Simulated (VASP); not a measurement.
# PbSe (Fm-3m) in VASP: notebook

PbSe is run at these levels: PBE; tasks: single point.

All numbers are computed with VASP 6.6.1; they aren't measurements. Logs are shortened: lines on timing, memory, paths and dates and some standing lists are left out, and cuts for length are marked.

## Step 1: The cell of the first run

It takes space group Fm-3m (No. 225, cubic). The conventional cell has a = 6.419 Å, b = 6.419 Å, c = 6.419 Å, α = 90.00°, β = 90.00°, γ = 90.00°. Within 4.2 Å of Pb (site symmetry m-3m) lie 6 Se at 3.21 Å. Se (site symmetry m-3m) has 6 Pb at 3.21 Å within 4.2 Å.

## Step 2: Single point, PBE (33.05 Å³/atom)

INCAR reads:

```
ALGO     = Normal         # electronic algorithm
EDIFF    = 1E-6           # SCF threshold, eV
ENCUT    = 500            # plane-wave cutoff, eV
GGA      = PE             # functional
GGA_COMPAT= F            
ISIF     = 2              # what is computed and relaxed
ISMEAR   = 0              # smearing method
LASPH    = T              # aspherical terms in the spheres
LCHARG   = F              # write CHGCAR
LREAL    = F              # projectors in reciprocal space
LWAVE    = F              # write WAVECAR
NBANDS   = 17             # bands
NELM     = 120            # most SCF steps
PREC     = Accurate       # precision mode
SIGMA    = 0.01           # smearing width, eV
```

KPOINTS reads:

```
k-points
0
Gamma
  10 10 10
```

POSCAR reads:

```
PbSe
1.0
    0.0000000000      3.2093008594      3.2093008594
    3.2093008594      0.0000000000      3.2093008594
    3.2093008594      3.2093008594      0.0000000000
Pb Se
1 1
Direct
    0.0000000000      0.0000000000      0.0000000000
    0.5000000000      0.5000000000      0.5000000000
```

Potentials or basis: VASP PAW PBE potentials, release 64 (Pb_d, Se).

Started as:

```sh
$ cat potpaw_PBE.64/Pb_d/POTCAR potpaw_PBE.64/Se/POTCAR > POTCAR
$ mpirun -np 1 vasp_std > vasp.out
```

OUTCAR:

```text
EDIFF = 1E-6
   ENCUT = 500
   GGA = PE
   ISIF = 2
   ISMEAR = 0
   LASPH = T
   LREAL = F
   NELM = 120
   PREC = Accurate

 ion  position               nearest neighbor table
   1  0.000  0.000  0.000-   2 3.21   2 3.21   2 3.21   2 3.21   2 3.21   2 3.21
   2  0.500  0.500  0.500-   1 3.21   1 3.21   1 3.21   1 3.21   1 3.21   1 3.21

  LATTYP: Found a face centered cubic cell.
 ALAT       =     6.4186017188

  Lattice vectors:

 A1 = (   0.0000000000,   3.2093008594,   3.2093008594)
 A2 = (   3.2093008594,   0.0000000000,   3.2093008594)
 A3 = (   3.2093008594,   3.2093008594,   0.0000000000)

Analysis of symmetry for initial positions (statically):
=====================================================================
 Subroutine PRICEL returns:
 Original cell was already a primitive cell.

 Routine SETGRP: Setting up the symmetry group for a
 face centered cubic supercell.

 Subroutine GETGRP returns: Found 48 space group operations
 (whereof 48 operations were pure point group operations)
 out of a pool of 48 trial point group operations.

The static configuration has the point symmetry O_h .

Analysis of symmetry for dynamics (positions and initial velocities):
=====================================================================
 Subroutine PRICEL returns:
 Original cell was already a primitive cell.

 Routine SETGRP: Setting up the symmetry group for a
 face centered cubic supercell.

 Subroutine GETGRP returns: Found 48 space group operations
 (whereof 48 operations were pure point group operations)
 out of a pool of 48 trial point group operations.

The dynamic configuration has the point symmetry O_h .

 Subroutine INISYM returns: Found 48 space group operations
 (whereof 48 operations are pure point group operations),
 and found     1 'primitive' translations

----------------------------------------------------------------------------------------

                                     Primitive cell

  volume of cell :      66.1091

  direct lattice vectors                    reciprocal lattice vectors
     0.000000000  3.209300859  3.209300859    -0.155797173  0.155797173  0.155797173
     3.209300859  0.000000000  3.209300859     0.155797173 -0.155797173  0.155797173
     3.209300859  3.209300859  0.000000000     0.155797173  0.155797173 -0.155797173

  length of vectors
     4.538636801  4.538636801  4.538636801     0.269848619  0.269848619  0.269848619

  position of ions in fractional coordinates (direct lattice)
     0.000000000  0.000000000  0.000000000
     0.500000000  0.500000000  0.500000000

  ion indices of the primitive-cell ions
   primitive index   ion index
                 1           1
                 2           2

----------------------------------------------------------------------------------------

 KPOINTS: k-points

Automatic generation of k-mesh.
 Grid dimensions read from file:
 generate k-points for:   10   10   10

 Generating k-lattice:

  Cartesian coordinates                     Fractional coordinates (reciprocal lattice)
    -0.015579717  0.015579717  0.015579717     0.100000000  0.000000000  0.000000000
     0.015579717 -0.015579717  0.015579717     0.000000000  0.100000000  0.000000000
     0.015579717  0.015579717 -0.015579717     0.000000000  0.000000000  0.100000000

  Length of vectors
     0.026984862  0.026984862  0.026984862

  Shift w.r.t. Gamma in fractional coordinates (k-lattice)
     0.000000000  0.000000000  0.000000000

 Subroutine IBZKPT returns following result:
 ===========================================

 Found     47 irreducible k-points:

 Following reciprocal coordinates:
            Coordinates               Weight
  0.000000  0.000000  0.000000      1.000000
  0.100000  0.000000  0.000000      8.000000
  0.200000  0.000000  0.000000      8.000000
  0.300000  0.000000  0.000000      8.000000
  0.400000  0.000000  0.000000      8.000000
  0.500000  0.000000  0.000000      4.000000
[... 16 lines left out ...]
  0.300000  0.300000  0.000000      6.000000
  0.400000  0.300000  0.000000     24.000000
 [... further k-points ...]
   k-points           NKPTS =     47   k-points in BZ     NKDIM =     47   number of bands    NBANDS=     17
   number of dos      NEDOS =    301   number of ions     NIONS =      2
   total plane-waves  NPLWV =  46656
   dimension x,y,z NGX =    36 NGY =   36 NGZ =   36
   dimension x,y,z NGXF=    72 NGYF=   72 NGZF=   72
   ions per type =               1   1
   NGX,Y,Z   is equivalent  to a cutoff of  13.19, 13.19, 13.19 a.u.
   NGXF,Y,Z  is equivalent  to a cutoff of  26.37, 26.37, 26.37 a.u.
 SYSTEM =  unknown system
   PREC   = accura    normal or accurate (medium, high low for compatibility)
   ISTART =      0    job   : 0-new  1-cont  2-samecut
   ICHARG =      2    charge: 1-file 2-atom 10-const
   ISPIN  =      1    spin polarized calculation?
   LNONCOLLINEAR =      F non collinear calculations
   LSORBIT =      F    spin-orbit coupling
   LASPH  =      T    aspherical Exc in radial PAW
   ENCUT  =  500.0 eV  36.75 Ry    6.06 a.u.   8.27  8.27  8.27*2*pi/ulx,y,z
   NELM   =    120;   NELMIN=  2; NELMDL= -5     # of ELM steps
   EDIFF  = 0.1E-05   stopping-criterion for ELM
   LREAL  =      F    real-space projection
[... 7 lines left out ...]
   TEBEG  =    0.0;   TEEND  =   0.0 temperature during run
   PSTRESS=    0.0 pullay stress
   NELECT =      20.0000    total number of electrons
   NUPDOWN=      -1.0000    fix difference up-down
   EMIN   =  10.00;   EMAX   =-10.00  energy-range for DOS
   EFERMI =   0.00;   METHOD = LEGACY
   ISMEAR =     0;   SIGMA  =   0.01  broadening in eV -4-tet -1-fermi 0-gaus
   EFERMI_NEDOS =   21; number of points for ismear=-14 and -15
   IALGO  =     38    algorithm
   IMIX   =      4    mixing-type and parameters
     AMIX     =   0.40;   BMIX     =  1.00
     AMIX_MAG =   1.60;   BMIX_MAG =  1.00
  volume/ion in A,a.u.               =      33.05       223.06
  Fermi-wavevector in a.u.,A,eV,Ry     =   1.099000  2.076809 16.433133  1.207801
  Thomas-Fermi vector in A             =   2.235387
   LORBIT       =      0    0 simple, 1 ext, 2 COOP (PROOUT), +10 PAW based schemes
   GGA     = PE    functional components
   LHFCALC =     F    Hartree Fock is set to
   AEXX    =    0.0000 exact exchange contribution
   IVDW    =     0    specifies the selected vdW correction
   LEPSILON=     F    determine dielectric tensor
   LRPA    =     F    only Hartree local field effects (RPA)
 non-spin polarized calculation
 Gauss-broadening in eV      SIGMA  =   0.01
  energy-cutoff  :      500.00
  volume of cell :       66.11
 maximum number of plane-waves:      1701
 NGX is ok and might be reduce to    36

 number of electron      20.0000000 magnetization

 Free energy of the ion-electron system (eV)
  ---------------------------------------------------
  ext. energy  EPLUGINS =         0.00000000
  ---------------------------------------------------
  free energy    TOTEN  =        -8.12543093 eV

  energy without entropy =       -8.12543093  energy(sigma->0) =       -8.12543093

 E-fermi :   3.4750     XC(G=0):  -8.8897

 val. band max:        3.3643127189   @ k =   0.5000   0.0000   0.0000
 cond. band min:       4.0377487043   @ k =   0.5000   0.0000   0.0000
 fundamental gap:      0.6734359855
 Fermi energy:         3.4750001798

 k-point     1 :       0.0000    0.0000    0.0000
  band No.  band energies     occupation
      1     -13.2382      2.00000
      2     -13.2382      2.00000
      3     -13.2382      2.00000
      4     -13.2287      2.00000
      5     -13.2287      2.00000
      6      -9.0692      2.00000
[... 9 lines left out ...]
     16      10.2281      0.00000
     17      11.0592      0.00000

 k-point     2 :       0.1000    0.0000    0.0000
  band No.  band energies     occupation
      1     -13.2379      2.00000
      2     -13.2372      2.00000
      3     -13.2372      2.00000
      4     -13.2291      2.00000
      5     -13.2291      2.00000
      6      -9.0113      2.00000
[... 9 lines left out ...]
     16      10.4222      0.00000
     17      11.7690      0.00000

 k-point     3 :       0.2000    0.0000    0.0000
  band No.  band energies     occupation
      1     -13.2371      2.00000
      2     -13.2367      2.00000
      3     -13.2367      2.00000
      4     -13.2280      2.00000
      5     -13.2280      2.00000
      6      -8.8487      2.00000
[... 9 lines left out ...]
     16      10.9445      0.00000
     17      13.1585      0.00000

 k-point     4 :       0.3000    0.0000    0.0000
  band No.  band energies     occupation
      1     -13.2392      2.00000
      2     -13.2392      2.00000
      3     -13.2362      2.00000
      4     -13.2235      2.00000
      5     -13.2235      2.00000
      6      -8.6196      2.00000
[... 9 lines left out ...]
     16      11.7497      0.00000
     17      14.3798      0.00000

 k-point     5 :       0.4000    0.0000    0.0000
  band No.  band energies     occupation
      1     -13.2419      2.00000
      2     -13.2419      2.00000
      3     -13.2355      2.00000
      4     -13.2192      2.00000
      5     -13.2192      2.00000
      6      -8.4017      2.00000
[... 9 lines left out ...]
     16      12.7887      0.00000
     17      14.0562      0.00000

 k-point     6 :       0.5000    0.0000    0.0000
  band No.  band energies     occupation
      1     -13.2430      2.00000
      2     -13.2430      2.00000
      3     -13.2353      2.00000
      4     -13.2176      2.00000
      5     -13.2176      2.00000
      6      -8.3076      2.00000
[... 9 lines left out ...]
     16      13.6422      0.00000
     17      13.6422      0.00000
[... 281 lines left out ...]
 k-point    21 :      -0.3000    0.2000    0.0000
  band No.  band energies     occupation
      1     -13.2469      2.00000
      2     -13.2363      2.00000
      3     -13.2321      2.00000
      4     -13.2241      2.00000
      5     -13.2232      2.00000
      6      -8.3425      2.00000
[... 9 lines left out ...]
     16      12.8196      0.00000
     17      13.8369      0.00000

 k-point    22 :      -0.2000    0.2000    0.0000
  band No.  band energies     occupation
      1     -13.2410      2.00000
      2     -13.2356      2.00000
      3     -13.2348      2.00000
      4     -13.2292      2.00000
      5     -13.2227      2.00000
      6      -8.5435      2.00000
[... 9 lines left out ...]
     16      12.6387      0.00000
     17      13.4422      0.00000

 k-point    23 :       0.3000    0.3000    0.0000
  band No.  band energies     occupation
      1     -13.2598      2.00000
      2     -13.2444      2.00000
      3     -13.2221      2.00000
      4     -13.2221      2.00000
      5     -13.2217      2.00000
      6      -8.4773      2.00000
[... 9 lines left out ...]
     16      13.3346      0.00000
     17      13.7932      0.00000

 k-point    24 :       0.4000    0.3000    0.0000
  band No.  band energies     occupation
      1     -13.2673      2.00000
      2     -13.2443      2.00000
      3     -13.2234      2.00000
      4     -13.2194      2.00000
      5     -13.2169      2.00000
      6      -8.3160      2.00000
[... 9 lines left out ...]
     16      13.9583      0.00000
     17      14.6556      0.00000

 [... further k-points ...]

------------------------ aborting loop because EDIFF is reached ----------------------------------------

  FORCE on cell =-STRESS in cart. coord.  units (eV):
  Direction    XX          YY          ZZ          XY          YZ          ZX
  --------------------------------------------------------------------------------------
  -------------------------------------------------------------------------------------
  Total       -1.4929439     -1.4929439     -1.4929439     -0.0000000      0.0000000     -0.0000000
  in kB      -36.1820170    -36.1820170    -36.1820170     -0.0000000      0.0000000     -0.0000000
  external PRESSURE =     -36.1820170 kB  Pullay stress =       0.0000000 kB

 VOLUME and BASIS-vectors are now :
 -----------------------------------------------------------------------------
  energy-cutoff  :      500.00
  volume of cell :       66.11
      direct lattice vectors                 reciprocal lattice vectors
     0.000000000  3.209300859  3.209300859    -0.155797173  0.155797173  0.155797173
     3.209300859  0.000000000  3.209300859     0.155797173 -0.155797173  0.155797173
     3.209300859  3.209300859  0.000000000     0.155797173  0.155797173 -0.155797173

 POSITION                                       TOTAL-FORCE (eV/Angst)
 -----------------------------------------------------------------------------------
      0.00000      0.00000      0.00000        -0.000000     -0.000000      0.000000
      3.20930      3.20930      3.20930         0.000000      0.000000     -0.000000
 -----------------------------------------------------------------------------------
    total drift:                                0.000000      0.000000      0.000000

  FREE ENERGIE OF THE ION-ELECTRON SYSTEM (eV)
  ---------------------------------------------------
  free  energy   TOTEN  =        -8.1254309316 eV

  energy  without entropy=       -8.1254309316  energy(sigma->0) =       -8.12543093
```

Run time: 43 s. Hardware: 1 thread of Intel Xeon 8481C, shared host; peak memory 0.23 GiB.

What came out:

* Free energy: -8.1254 eV
* Pressure: -3.6 GPa
* Band gap on the k mesh: 0.67 eV

Caveat: the cell stands under tension; spin-orbit coupling is left out, which moves the levels of the heavy elements.

## Step 3: Single point, PBE (31.85 Å³/atom)

This run uses another cell than the first one, of 31.85 Å³/atom.

INCAR reads:

```
PREC = Accurate ; ENCUT = 500
EDIFF = 1E-6 ; ISMEAR = 0
SIGMA = 0.01 ; LREAL = F
LASPH = T ; NELM = 120
ALGO = Normal ; ISIF = 2
LWAVE = F ; LCHARG = F
GGA = PE ; NBANDS = 17
GGA_COMPAT = F
```

KPOINTS reads:

```
Automatic mesh
0
Gamma
  10 10 10
```

POSCAR reads:

```
PbSe
1.0
    0.0000000000      3.1699189573      3.1699189573
    3.1699189573      0.0000000000      3.1699189573
    3.1699189573      3.1699189573      0.0000000000
Pb Se
1 1
Direct
    0.0000000000      0.0000000000      0.0000000000
    0.5000000000      0.5000000000      0.5000000000
```

Potentials or basis: VASP PAW PBE potentials, release 64 (Pb_d, Se).

Started as:

```sh
$ cat potpaw_PBE.64/Pb_d/POTCAR potpaw_PBE.64/Se/POTCAR > POTCAR
$ mpirun -np 1 vasp_std > vasp.out
```

OUTCAR:

```text
PREC = Accurate
   ENCUT = 500
   EDIFF = 1E-6
   ISMEAR = 0
   LREAL = F
   LASPH = T
   NELM = 120
   ISIF = 2
   GGA = PE

 ion  position               nearest neighbor table
   1  0.000  0.000  0.000-   2 3.17   2 3.17   2 3.17   2 3.17   2 3.17   2 3.17
   2  0.500  0.500  0.500-   1 3.17   1 3.17   1 3.17   1 3.17   1 3.17   1 3.17

  LATTYP: Found a face centered cubic cell.
 ALAT       =     6.3398379146

  Lattice vectors:

 A1 = (   0.0000000000,   3.1699189573,   3.1699189573)
 A2 = (   3.1699189573,   0.0000000000,   3.1699189573)
 A3 = (   3.1699189573,   3.1699189573,   0.0000000000)

Analysis of symmetry for initial positions (statically):
=====================================================================
 Subroutine PRICEL returns:
 Original cell was already a primitive cell.

 Routine SETGRP: Setting up the symmetry group for a
 face centered cubic supercell.

 Subroutine GETGRP returns: Found 48 space group operations
 (whereof 48 operations were pure point group operations)
 out of a pool of 48 trial point group operations.

The static configuration has the point symmetry O_h .
[... 159 lines left out ...]

  energy without entropy =       -8.17038757  energy(sigma->0) =       -8.17038757

 E-fermi :   3.8649     XC(G=0):  -9.0532

 val. band max:        3.7740546748   @ k =   0.5000   0.0000   0.0000
 cond. band min:       4.3655187276   @ k =   0.5000   0.0000   0.0000
 fundamental gap:      0.5914640528
 Fermi energy:         3.8649119896

 k-point     1 :       0.0000    0.0000    0.0000
  band No.  band energies     occupation
      1     -12.8673      2.00000
      2     -12.8673      2.00000
      3     -12.8673      2.00000
      4     -12.8589      2.00000
      5     -12.8589      2.00000
      6      -8.9292      2.00000
[... 457 lines left out ...]
      4     -12.8453      2.00000
      5     -12.8431      2.00000
      6      -8.0986      2.00000
[... 9 lines left out ...]
     16      14.4159      0.00000
     17      15.1103      0.00000

 [... further k-points ...]

------------------------ aborting loop because EDIFF is reached ----------------------------------------

  FORCE on cell =-STRESS in cart. coord.  units (eV):
  Direction    XX          YY          ZZ          XY          YZ          ZX
  --------------------------------------------------------------------------------------
  -------------------------------------------------------------------------------------
  Total       -0.9581642     -0.9581642     -0.9581642      0.0000000      0.0000000     -0.0000000
  in kB      -24.0977260    -24.0977260    -24.0977260      0.0000000      0.0000000     -0.0000000
  external PRESSURE =     -24.0977260 kB  Pullay stress =       0.0000000 kB

 VOLUME and BASIS-vectors are now :
 -----------------------------------------------------------------------------
  energy-cutoff  :      500.00
  volume of cell :       63.71
      direct lattice vectors                 reciprocal lattice vectors
     0.000000000  3.169918957  3.169918957    -0.157732739  0.157732739  0.157732739
     3.169918957  0.000000000  3.169918957     0.157732739 -0.157732739  0.157732739
     3.169918957  3.169918957  0.000000000     0.157732739  0.157732739 -0.157732739

 POSITION                                       TOTAL-FORCE (eV/Angst)
 -----------------------------------------------------------------------------------
      0.00000      0.00000      0.00000         0.000000      0.000000      0.000000
      3.16992      3.16992      3.16992         0.000000      0.000000     -0.000000
 -----------------------------------------------------------------------------------
    total drift:                                0.000000      0.000000      0.000000

  FREE ENERGIE OF THE ION-ELECTRON SYSTEM (eV)
  ---------------------------------------------------
  free  energy   TOTEN  =        -8.1703875716 eV

  energy  without entropy=       -8.1703875716  energy(sigma->0) =       -8.17038757
```

stdout:

```text
POSCAR found type information on POSCAR PbSe
 POSCAR found :  2 types and       2 ions
 scaLAPACK will be used
 LDA part: xc-table for (Slater+PW92), standard interpolation
 POSCAR, INCAR and KPOINTS ok, starting setup
 FFT: planning ... GRIDC
 FFT: planning ... GRID_SOFT
 FFT: planning ... GRID
 WAVECAR not read
 entering main loop
```

Wall time 31 s (1 thread of Intel Xeon 8481C, shared host); peak memory 0.23 GiB.

Results:

- Free energy: -8.1704 eV
- Pressure: -2.4 GPa
- Band gap on the k mesh: 0.59 eV

Levels at points of the mesh, in eV from the valence-band top:
| k point | band 7 | band 8 | band 9 | band 10 | band 11 | band 12 | band 13 | band 14 |
| --- | --- | --- | --- | --- | --- | --- | --- | --- |
| (0.00, 0.00, 0.00) | -6.40 | -1.36 | -1.36 | -1.36 | 4.53 | 4.53 | 4.53 | 6.79 |
| (0.50, 0.00, 0.00) | -8.21 | -1.02 | -1.02 | 0.00 | 0.59 | 1.95 | 1.95 | 8.48 |
| (0.50, 0.50, 0.00) | -7.17 | -4.09 | -2.55 | -2.55 | 4.18 | 5.28 | 5.28 | 5.66 |

Caveat: spin-orbit coupling is left out, which moves the levels of the heavy elements. A k mesh can miss the band edges.
